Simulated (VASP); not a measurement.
The system is SbPd3.

```
Sb Pd
1.0
     0.00000    3.19388    3.19388
     3.19388    0.00000    3.19388
     3.19388    3.19388    0.00000
Sb Pd
1 3
Direct
  0.50000 0.50000 0.50000
  0.75000 0.75000 0.75000
  0.25000 0.25000 0.25000
  0.00000 0.00000 0.00000
```

* Program: VASP 6.6.1
* Task: relaxation of cell and atoms
* Functional: LDA
* Potentials or basis: VASP PAW LDA potentials, release 64 (Sb, Pd)
* Cutoff: 500 eV
* k mesh: 7 × 7 × 7
* Occupations: fermi-dirac, width 0.05 eV
* Spin: no spin polarisation

At the start: pressure -7.6 GPa; volume 16.29 Å³/atom.

Task: How do energy, volume and symmetry change on relaxing?

Result: Over 3 steps the energy falls by 18.5 meV/atom and the volume is 15.57 Å³/atom (-4.4 %); space group Fm-3m (No. 225, to 0.1 Å) before and after.

Step by step:
```csv
step,energy change (eV),largest force (eV/Å),pressure (GPa),volume (Å³)
1,0.0000,0.0000,-7.64,65.16
2,0.1096,0.0000,15.44,58.11
3,-0.0739,0.0000,-0.16,62.26
```

Final structure:
```
CELL_PARAMETERS angstrom
0.00000 3.14581 3.14581
3.14581 0.00000 3.14581
3.14581 3.14581 0.00000
ATOMIC_POSITIONS crystal
Sb 0.50000 0.50000 0.50000
Pd 0.75000 0.75000 0.75000
Pd 0.25000 0.25000 0.25000
Pd 0.00000 0.00000 0.00000
```

The LDA cell relaxation behind this (4 atoms in its input) took 57 s of wall time on one MPI rank of Intel Xeon 8481C. The command was `mpirun -np 1 vasp_std > vasp.out`. The host was shared with other jobs, which can slow a run.
